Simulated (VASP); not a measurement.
## GaSb: single point with PBE

The system is GaSb.

```
Ga Sb
1.0
     0.00000    6.23092    6.23092
     6.23092    0.00000    6.23092
     6.23092    6.23092    0.00000
Ga Sb
8 8
Direct
  0.00129 0.99526 0.00521
  0.99830 0.99941 0.49987
  0.98849 0.49963 0.00712
  0.00522 0.49990 0.50071
  0.49320 0.00748 0.99638
  0.49747 0.00239 0.49727
  0.49602 0.49652 0.00908
  0.50684 0.50801 0.49384
  0.12525 0.12524 0.12537
  0.12376 0.12715 0.62440
  0.12673 0.62352 0.12354
  0.12210 0.61879 0.63217
  0.62689 0.12494 0.12350
  0.62857 0.12417 0.62223
  0.62003 0.62819 0.13132
  0.62392 0.63259 0.61750
```

* Program: VASP 6.6.1
* Task: single point
* Functional: PBE
* Potentials or basis: VASP PAW PBE potentials, release 64 (Ga_d, Sb)
* Cutoff: 520 eV
* k mesh: 2 × 2 × 2
* Occupations: fermi-dirac, width 0.02 eV
* Spin: no spin polarisation
* Dipole correction: no
* Further INCAR settings: LREAL = Auto; ALGO = Normal; EDIFF = 1e-06; NBANDS = 86

- Pressure: 0.5 GPa
- Largest force: 0.845 eV/Å
- Band gap on the k mesh: 0.02 eV

Forces on the atoms (eV/Å):
```
Ga  -0.058 -0.191  0.178
Ga  -0.077  0.301 -0.026
Ga  -0.087  0.188  0.260
Ga   0.003 -0.360 -0.202
Ga  -0.125  0.325  0.177
Ga   0.164  0.008  0.117
Ga  -0.238 -0.180  0.439
Ga   0.143  0.113 -0.825
Sb   0.121 -0.134 -0.177
Sb  -0.038  0.073 -0.187
Sb   0.060 -0.021 -0.261
Sb   0.064  0.121  0.516
Sb  -0.093 -0.069 -0.097
Sb   0.182 -0.333  0.028
Sb  -0.221 -0.556  0.132
Sb   0.201  0.715 -0.070
```

Stress tensor (GPa, compression positive):
```
 0.51 -0.07 -0.04
-0.07  0.48  0.19
-0.04  0.19  0.44
```

Levels at points of the mesh, in eV from the valence-band top:
| k point | band 68 | band 69 | band 70 | band 71 | band 72 | band 73 | band 74 | band 75 | band 76 | band 77 |
| --- | --- | --- | --- | --- | --- | --- | --- | --- | --- | --- |
| (0.00, 0.00, 0.00) | -1.03 | -1.00 | -0.36 | -0.03 | 0.00 | 0.02 | 0.24 | 0.27 | 0.29 | 0.30 |
| (0.50, 0.00, 0.00) | -1.79 | -0.68 | -0.66 | -0.63 | -0.63 | 0.67 | 0.67 | 1.49 | 1.54 | 1.59 |
| (0.00, 0.50, 0.00) | -1.80 | -0.72 | -0.69 | -0.61 | -0.59 | 0.64 | 0.65 | 1.48 | 1.52 | 1.57 |
| (0.00, 0.00, 0.50) | -1.78 | -0.79 | -0.69 | -0.62 | -0.55 | 0.58 | 0.69 | 1.47 | 1.53 | 1.56 |
| (0.50, 0.50, 0.50) | -1.77 | -0.76 | -0.72 | -0.59 | -0.54 | 0.62 | 0.69 | 1.47 | 1.54 | 1.56 |
| (0.50, 0.50, 0.00) | -1.53 | -1.18 | -1.15 | -1.12 | -1.10 | 1.25 | 1.28 | 1.84 | 1.86 | 1.88 |
| (0.00, 0.50, 0.50) | -1.52 | -1.19 | -1.16 | -1.12 | -1.08 | 1.26 | 1.27 | 1.85 | 1.86 | 1.87 |
| (0.50, 0.00, 0.50) | -1.53 | -1.19 | -1.16 | -1.11 | -1.09 | 1.26 | 1.27 | 1.85 | 1.86 | 1.88 |

It took 25 min on 1 thread of Oxide Virtual Turin-like Processor, with other jobs on the host, peak memory 0.73 GiB.

Caveat: the k points lie up to 0.44 Å⁻¹ apart; the atoms stand as in a frame of molecular dynamics; semilocal functionals underestimate gaps, and a narrow one can read as zero; spin-orbit coupling is left out, which moves the levels of the heavy elements.
